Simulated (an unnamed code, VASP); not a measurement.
## One calculation of C, two programs

File POSCAR:

```
C
1.0
    0.0000000000      1.7833700000      1.7833700000
    1.7833700000      0.0000000000      1.7833700000
    1.7833700000      1.7833700000      0.0000000000
C
2
Direct
    0.7500000000      0.7500000000      0.7500000000
    0.5000000000      0.5000000000      0.5000000000
```

The input INCAR.step1:

```
ALGO = Normal ; EDIFF = 1E-5
ENCUT = 520 ; GGA = PE
ISIF = 2 ; ISMEAR = -1
LASPH = T ; LCHARG = F
LREAL = F ; LWAVE = T
NBANDS = 11 ; NELM = 100
PREC = Accurate ; SIGMA = 0.05
```

File INCAR.step2:

```
AEXX = 0.25 ; ALGO = Normal
EDIFF = 1E-6 ; ENCUT = 520
ISIF = 2 ; ISMEAR = -1
ISTART = 1 ; LASPH = T
LCHARG = F ; LHFCALC = T
LMIXTAU = T ; LREAL = F
LWAVE = F ; METAGGA = R2SCAN
NBANDS = 11 ; NELM = 100
PREC = Accurate ; PRECFOCK = Normal
SIGMA = 0.05
```

KPOINTS

```
k-points
0
Gamma
  7 7 7
```

Contents of input.yaml:

```yaml
crystal:
  lattice:
    - [0.0, 1.78337, 1.78337]
    - [1.78337, 0.0, 1.78337]
    - [1.78337, 1.78337, 0.0]
  atoms:
    - { symbol: C, position: [0.75, 0.75, 0.75] }
    - { symbol: C, position: [0.5, 0.5, 0.5] }
hamiltonian:
  xc: { exchange: r2scan, correlation: r2scan, exx: { coeff: 0.25 } }
  pseudopotentials: { kind: paw }
kpoints:
  mp_grid: { grid: [7, 7, 7] }
scf:
  occupations: { method: fermi_dirac, width: 0.05 }
output:
  forces: true
  stress: true
  eigenvalues: true
```

Alike in both runs: task single point; functional r2SCAN-based global hybrid with a share of 0.25 of exact exchange; k mesh 7 × 7 × 7; occupations fermi-dirac, width 0.05 eV; no spin polarisation.

```csv
,VASP,unnamed code
version,VASP 6.6.1,unnamed code
potentials or method,"VASP PAW PBE potentials, release 64 (C)",unnamed-code PAW
plane-wave cutoff (eV),520,500
valence electrons in the cell,8,8
```

|  | VASP | unnamed code | unnamed code less VASP |
| --- | --- | --- | --- |
| gap on the k mesh at the Fermi level (eV) | 6.27 | 6.27 | +0.003 |
| least direct gap on the mesh (eV) | 7.82 | 7.84 | +0.015 |
| pressure (GPa) | -9.4 | -10.4 | -0.96 |

VASP's potentials were made for PBE, not for r2SCAN-based global hybrid.

The k mesh is coarse, so the values compare programs but aren't converged. Noted on the unnamed code's run: odd divisions of the mesh miss points on the zone boundary, where band edges often lie, so the gap on the mesh can be too wide.

Run times:

- unnamed code: 4.9 s of wall time on 2 threads of an Arm Neoverse V1, started by `dft run input.yaml --threads 2 --pin off --max-ram 5632MiB --backend cpu --events-out ev --progress --plain --runs-dir out`.

Each time is that of a single run on a shared host, so it is rough. A time includes anything else that the run computed. The unnamed code was a development build. These times show the scale of the cost.
